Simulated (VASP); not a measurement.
# RbCl (Fm-3m) in VASP: further runs

RbCl is run at these levels: PBEsol; tasks: single point.

Program: VASP 6.6.1. These are calculated values, not measurements. Logs are shortened: lines on timing, memory, paths and dates and some standing lists are left out, and cuts for length are marked.

**1. The cell of the first run**

The structure is cubic, space group Fm-3m (No. 225). The conventional cell has a = 6.414 Å, b = 6.414 Å, c = 6.414 Å, α = 90.00°, β = 90.00°, γ = 90.00°. Rb (site symmetry m-3m) has 6 Cl at 3.21 Å within 4.2 Å. Cl (site symmetry m-3m) has 6 Rb at 3.21 Å within 4.2 Å.

**2. Single point, PBEsol (volume scaled by 0.94)**

Contents of INCAR:

```
SYSTEM = RbCl
  PREC = Accurate
  ENCUT = 500
  EDIFF = 1E-6
  ISMEAR = -1
  SIGMA = 0.05
  LREAL = .False.
  LASPH = .True.
  NELM = 120
  ALGO = Normal
  ISIF = 2
  LWAVE = .False.
  LCHARG = .False.
  GGA = PS
  NBANDS = 15
  GGA_COMPAT = .False.
```

Contents of KPOINTS:

```
regular mesh
0
Gamma
  7 7 7
  0 0 0
```

Contents of POSCAR:

```
RbCl
1.0
    0.0000000000      3.2071649199      3.2071649199
    3.2071649199      0.0000000000      3.2071649199
    3.2071649199      3.2071649199      0.0000000000
Rb Cl
1 1
Direct
    0.0000000000      0.0000000000      0.0000000000
    0.5000000000      0.5000000000      0.5000000000
```

Potentials or basis: VASP PAW PBE potentials, release 64 (Rb_sv, Cl).

Started as:

```bash
> cat potpaw_PBE.64/Rb_sv/POTCAR potpaw_PBE.64/Cl/POTCAR > POTCAR
> mpirun -np 1 vasp_std > vasp.out
```

OUTCAR:

```text
SYSTEM = RbCl
   PREC = Accurate
   ENCUT = 500
   EDIFF = 1E-6
   ISMEAR = -1
   LREAL = .False.
   LASPH = .True.
   NELM = 120
   ISIF = 2
   GGA = PS

 ion  position               nearest neighbor table
   1  0.000  0.000  0.000-   2 3.21   2 3.21   2 3.21   2 3.21   2 3.21   2 3.21
   2  0.500  0.500  0.500-   1 3.21   1 3.21   1 3.21   1 3.21   1 3.21   1 3.21

  LATTYP: Found a face centered cubic cell.
 ALAT       =     6.4143298398

  Lattice vectors:

 A1 = (   0.0000000000,   3.2071649199,   3.2071649199)
 A2 = (   3.2071649199,   0.0000000000,   3.2071649199)
 A3 = (   3.2071649199,   3.2071649199,   0.0000000000)

Analysis of symmetry for initial positions (statically):
=====================================================================
 Subroutine PRICEL returns:
 Original cell was already a primitive cell.

 Routine SETGRP: Setting up the symmetry group for a
 face centered cubic supercell.

 Subroutine GETGRP returns: Found 48 space group operations
 (whereof 48 operations were pure point group operations)
 out of a pool of 48 trial point group operations.

The static configuration has the point symmetry O_h .

Analysis of symmetry for dynamics (positions and initial velocities):
=====================================================================
 Subroutine PRICEL returns:
 Original cell was already a primitive cell.

 Routine SETGRP: Setting up the symmetry group for a
 face centered cubic supercell.

 Subroutine GETGRP returns: Found 48 space group operations
 (whereof 48 operations were pure point group operations)
 out of a pool of 48 trial point group operations.

The dynamic configuration has the point symmetry O_h .

 Subroutine INISYM returns: Found 48 space group operations
 (whereof 48 operations are pure point group operations),
 and found     1 'primitive' translations

----------------------------------------------------------------------------------------

                                     Primitive cell

  volume of cell :      65.9772

  direct lattice vectors                    reciprocal lattice vectors
     0.000000000  3.207164920  3.207164920    -0.155900932  0.155900932  0.155900932
     3.207164920  0.000000000  3.207164920     0.155900932 -0.155900932  0.155900932
     3.207164920  3.207164920  0.000000000     0.155900932  0.155900932 -0.155900932

  length of vectors
     4.535616126  4.535616126  4.535616126     0.270028335  0.270028335  0.270028335

  position of ions in fractional coordinates (direct lattice)
     0.000000000  0.000000000  0.000000000
     0.500000000  0.500000000  0.500000000

  ion indices of the primitive-cell ions
   primitive index   ion index
                 1           1
                 2           2

----------------------------------------------------------------------------------------

 KPOINTS: regular mesh

Automatic generation of k-mesh.
 Grid dimensions read from file:
 generate k-points for:    7    7    7

 Generating k-lattice:

  Cartesian coordinates                     Fractional coordinates (reciprocal lattice)
    -0.022271562  0.022271562  0.022271562     0.142857143  0.000000000  0.000000000
     0.022271562 -0.022271562  0.022271562     0.000000000  0.142857143  0.000000000
     0.022271562  0.022271562 -0.022271562     0.000000000  0.000000000  0.142857143

  Length of vectors
     0.038575476  0.038575476  0.038575476

  Shift w.r.t. Gamma in fractional coordinates (k-lattice)
     0.000000000  0.000000000  0.000000000

 Subroutine IBZKPT returns following result:
 ===========================================

 Found     20 irreducible k-points:

 Following reciprocal coordinates:
            Coordinates               Weight
  0.000000  0.000000  0.000000      1.000000
  0.142857  0.000000  0.000000      8.000000
  0.285714  0.000000  0.000000      8.000000
  0.428571  0.000000  0.000000      8.000000
  0.142857  0.142857  0.000000      6.000000
  0.285714  0.142857  0.000000     24.000000
[... 12 lines left out ...]
 -0.428571  0.428571  0.142857     24.000000
 -0.285714  0.428571  0.142857     24.000000
   k-points           NKPTS =     20   k-points in BZ     NKDIM =     20   number of bands    NBANDS=     15
   number of dos      NEDOS =    301   number of ions     NIONS =      2
   total plane-waves  NPLWV =  46656
   dimension x,y,z NGX =    36 NGY =   36 NGZ =   36
   dimension x,y,z NGXF=    72 NGYF=   72 NGZF=   72
   ions per type =               1   1
   NGX,Y,Z   is equivalent  to a cutoff of  13.20, 13.20, 13.20 a.u.
   NGXF,Y,Z  is equivalent  to a cutoff of  26.39, 26.39, 26.39 a.u.
 SYSTEM =  RbCl
   PREC   = accura    normal or accurate (medium, high low for compatibility)
   ISTART =      0    job   : 0-new  1-cont  2-samecut
   ICHARG =      2    charge: 1-file 2-atom 10-const
   ISPIN  =      1    spin polarized calculation?
   LNONCOLLINEAR =      F non collinear calculations
   LSORBIT =      F    spin-orbit coupling
   LASPH  =      T    aspherical Exc in radial PAW
   ENCUT  =  500.0 eV  36.75 Ry    6.06 a.u.   8.27  8.27  8.27*2*pi/ulx,y,z
   NELM   =    120;   NELMIN=  2; NELMDL= -5     # of ELM steps
   EDIFF  = 0.1E-05   stopping-criterion for ELM
   LREAL  =      F    real-space projection
   EDIFFG = 0.1E-04   stopping-criterion for IOM
   NSW    =      0    number of steps for IOM
   IBRION =     -1    ionic relax: 0-MD 1-quasi-New 2-CG
   NFREE  =      0    steps in history (QN), initial steepest desc. (CG)
   ISIF   =      2    stress and relaxation
   ISYM   =      2    0-nonsym 1-usesym 2-fastsym
   POTIM  = 0.5000    time-step for ionic-motion
   TEBEG  =    0.0;   TEEND  =   0.0 temperature during run
   PSTRESS=    0.0 pullay stress
   NELECT =      16.0000    total number of electrons
   NUPDOWN=      -1.0000    fix difference up-down
   EMIN   =  10.00;   EMAX   =-10.00  energy-range for DOS
   EFERMI =   0.00;   METHOD = LEGACY
   ISMEAR =    -1;   SIGMA  =   0.05  broadening in eV -4-tet -1-fermi 0-gaus
   EFERMI_NEDOS =   21; number of points for ismear=-14 and -15
   IALGO  =     38    algorithm
   IMIX   =      4    mixing-type and parameters
     AMIX     =   0.40;   BMIX     =  1.00
     AMIX_MAG =   1.60;   BMIX_MAG =  1.00
  volume/ion in A,a.u.               =      32.99       222.62
  Fermi-wavevector in a.u.,A,eV,Ry     =   1.020901  1.929223 14.180514  1.042238
  Thomas-Fermi vector in A             =   2.154496
   LORBIT       =      0    0 simple, 1 ext, 2 COOP (PROOUT), +10 PAW based schemes
   GGA     = PS    functional components
   LHFCALC =     F    Hartree Fock is set to
   AEXX    =    0.0000 exact exchange contribution
   IVDW    =     0    specifies the selected vdW correction
   LEPSILON=     F    determine dielectric tensor
   LRPA    =     F    only Hartree local field effects (RPA)
 non-spin polarized calculation
  energy-cutoff  :      500.00
  volume of cell :       65.98
 maximum number of plane-waves:      1691
 NGX is ok and might be reduce to    36
   NGX = 17   NGY = 17   NGZ = 17

 number of electron      15.9999998 magnetization

 Free energy of the ion-electron system (eV)
  ---------------------------------------------------
  ext. energy  EPLUGINS =         0.00000000
  ---------------------------------------------------
  free energy    TOTEN  =        -6.87933696 eV

  energy without entropy =       -6.87933696  energy(sigma->0) =       -6.87933696

 E-fermi :  -0.4543     XC(G=0):  -7.8595

 val. band max:       -1.6477319682   @ k =   0.0000   0.0000   0.0000
 cond. band min:       3.4275766323   @ k =   0.0000   0.0000   0.0000
 fundamental gap:      5.0753086005
 Fermi energy:        -0.4543440558

 k-point     1 :       0.0000    0.0000    0.0000
  band No.  band energies     occupation
      1     -25.3513      2.00000
      2     -13.6928      2.00000
      3      -9.4110      2.00000
      4      -9.4110      2.00000
      5      -9.4110      2.00000
      6      -1.6477      2.00000
      7      -1.6477      2.00000
      8      -1.6477      2.00000
      9       3.4276      0.00000
     10       6.2826      0.00000
     11       6.2826      0.00000
     12       6.2826      0.00000
     13       7.3217      0.00000
     14       7.3217      0.00000
     15      10.4723      0.00000

 k-point     2 :       0.1429    0.0000    0.0000
  band No.  band energies     occupation
      1     -25.3467      2.00000
      2     -13.7109      2.00000
      3      -9.4136      2.00000
      4      -9.4136      2.00000
      5      -9.4013      2.00000
      6      -1.8827      2.00000
      7      -1.7336      2.00000
      8      -1.7336      2.00000
      9       3.9401      0.00000
     10       6.1367      0.00000
     11       6.5599      0.00000
     12       6.5599      0.00000
     13       7.6683      0.00000
     14       7.6683      0.00000
     15      11.3476      0.00000

 k-point     3 :       0.2857    0.0000    0.0000
  band No.  band energies     occupation
      1     -25.3364      2.00000
      2     -13.7511      2.00000
      3      -9.4194      2.00000
      4      -9.4194      2.00000
      5      -9.3798      2.00000
      6      -2.3243      2.00000
      7      -1.9160      2.00000
      8      -1.9160      2.00000
      9       5.1061      0.00000
     10       6.1004      0.00000
     11       7.3509      0.00000
     12       7.3509      0.00000
     13       8.5854      0.00000
     14       8.5854      0.00000
     15      12.1207      0.00000
[... 271 lines left out ...]
 k-point    19 :      -0.4286    0.4286    0.1429
  band No.  band energies     occupation
      1     -25.3212      2.00000
      2     -13.6769      2.00000
      3      -9.6819      2.00000
      4      -9.5834      2.00000
      5      -9.4471      2.00000
      6      -2.0834      2.00000
      7      -1.9461      2.00000
      8      -1.8057      2.00000
      9       4.9911      0.00000
     10       6.7216      0.00000
     11       7.7912      0.00000
     12       8.8249      0.00000
     13       9.1448      0.00000
     14      10.0797      0.00000
     15      10.7175      0.00000

 k-point    20 :      -0.2857    0.4286    0.1429
  band No.  band energies     occupation
      1     -25.3204      2.00000
      2     -13.6907      2.00000
      3      -9.6737      2.00000
      4      -9.5979      2.00000
      5      -9.3988      2.00000
      6      -2.1991      2.00000
      7      -1.9107      2.00000
      8      -1.9052      2.00000
      9       5.6819      0.00000
     10       6.4326      0.00000
     11       7.9692      0.00000
     12       8.0946      0.00000
     13       9.8789      0.00000
     14      10.0587      0.00000
     15      11.1977      0.00000

------------------------ aborting loop because EDIFF is reached ----------------------------------------

  FORCE on cell =-STRESS in cart. coord.  units (eV):
  Direction    XX          YY          ZZ          XY          YZ          ZX
  --------------------------------------------------------------------------------------
  -------------------------------------------------------------------------------------
  Total        0.4846586      0.4846586      0.4846586      0.0000000      0.0000000     -0.0000000
  in kB       11.7693539     11.7693539     11.7693539      0.0000000      0.0000000     -0.0000000
  external PRESSURE =      11.7693539 kB  Pullay stress =       0.0000000 kB

 VOLUME and BASIS-vectors are now :
 -----------------------------------------------------------------------------
  energy-cutoff  :      500.00
  volume of cell :       65.98
      direct lattice vectors                 reciprocal lattice vectors
     0.000000000  3.207164920  3.207164920    -0.155900932  0.155900932  0.155900932
     3.207164920  0.000000000  3.207164920     0.155900932 -0.155900932  0.155900932
     3.207164920  3.207164920  0.000000000     0.155900932  0.155900932 -0.155900932

 POSITION                                       TOTAL-FORCE (eV/Angst)
 -----------------------------------------------------------------------------------
      0.00000      0.00000      0.00000         0.000000      0.000000     -0.000000
      3.20716      3.20716      3.20716        -0.000000     -0.000000      0.000000
 -----------------------------------------------------------------------------------
    total drift:                                0.000000      0.000000      0.000000

  FREE ENERGIE OF THE ION-ELECTRON SYSTEM (eV)
  ---------------------------------------------------
  free  energy   TOTEN  =        -6.8793369579 eV

  energy  without entropy=       -6.8793369579  energy(sigma->0) =       -6.87933696
```

Run time: 14 s. Hardware: 1 thread of AMD EPYC 9R45 (Zen 5), shared host; peak memory 0.17 GiB.

What came out:

```yaml
Free_energy: -6.8793 eV
Pressure: 1.2 GPa
Band_gap_on_the_k_mesh: 5.08 eV, direct
```

Caveat: the PAW data sets were made with another functional, which shifts forces and pressure a little.

(Continued in part 2 of 3.)
